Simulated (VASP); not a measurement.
Set up this calculation in VASP 6.6.1, as the native input.

```yaml
Task: relaxation of cell and atoms
Functional: r2SCAN
Potentials_or_basis: VASP PAW PBE potentials, release 64 (K_sv, I)
Cutoff: 600 eV
k_mesh: 6 × 6 × 6
Occupations: gaussian, width 0.01 eV
Spin: no spin polarisation
Target_pressure: 4 GPa
Dipole_correction: no
Further_INCAR_settings: ALGO = Normal; EDIFF = 1e-06; IBRION = 2; EDIFFG = -0.002; NSW = 100; ISIF = 3
```

Crystal: KI.

```
CELL_PARAMETERS angstrom
3.54595 3.54595 0.00000
-3.54595 3.54595 0.00000
0.00000 3.54595 3.54595
ATOMIC_POSITIONS crystal
K 0.00000 0.00000 0.00000
I 0.50000 0.50000 0.00000
```

These files were run (other wordings do the same):

POSCAR

```
KI
1.0
    3.5459548430      3.5459548430      0.0000000000
   -3.5459548430      3.5459548430      0.0000000000
    0.0000000000      3.5459548430      3.5459548430
K I
1 1
Direct
    0.0000000000      0.0000000000      0.0000000000
    0.5000000000      0.5000000000      0.0000000000
```

INCAR.step1

```
  ALGO = Normal
  EDIFF = 1E-4
  ENCUT = 600
  GGA = PE
  ISMEAR = 0
  LASPH = T
  LCHARG = F
  LREAL = F
  LWAVE = T
  NELM = 80
  PREC = Accurate
  SIGMA = 0.01
```

INCAR.step2

```
  ALGO = Normal
  EDIFF = 1E-6
  EDIFFG = -0.002
  ENCUT = 600
  IBRION = 2
  ISIF = 3
  ISMEAR = 0
  ISTART = 1
  LASPH = T
  LCHARG = F
  LMIXTAU = T
  LREAL = F
  LWAVE = F
  METAGGA = R2SCAN
  NELM = 80
  NSW = 100
  PREC = Accurate
  PSTRESS = 40.0
  SIGMA = 0.01
```

KPOINTS

```
k-points
0
Gamma
  6 6 6
```

Potentials or basis: VASP PAW PBE potentials, release 64 (K_sv, I).

The run is started by

```console
$ cat potpaw_PBE.64/K_sv/POTCAR potpaw_PBE.64/I/POTCAR > POTCAR
$ cp INCAR.step1 INCAR
$ mpirun -np 1 vasp_std > vasp.out
$ cp INCAR.step2 INCAR
$ mpirun -np 1 vasp_std > vasp.out
```

It gave:

```
Relaxed volume                                             : 36.64 Å³/atom
Relaxed cell                                               : a = 4.697 Å, b = 4.697 Å, c = 4.697 Å, α = 60.00°, β = 60.00°, γ = 90.00°
Space group after relaxing (to 0.1 Å)                      : Fm-3m (No. 225)
Energy change on relaxing (the run minimises the enthalpy) : +82.4 meV/atom
Ionic steps                                                : 6
Pressure after relaxing                                    : 4.0 GPa
Band gap on the k mesh                                     : 4.98 eV (least direct gap 5.16 eV)
```

Caveat: the cell is relaxed towards a set pressure, so the run minimises the enthalpy, not the energy; the volume moved by over 15 % at a fixed basis, so the end points are rough; the PAW data sets were made with another functional, which shifts forces and pressure a little; spin-orbit coupling is left out, which moves the levels of the heavy elements.

Run time: 6.5 min on 1 thread of Intel Xeon 8481C (shared host), peak memory 0.27 GiB.
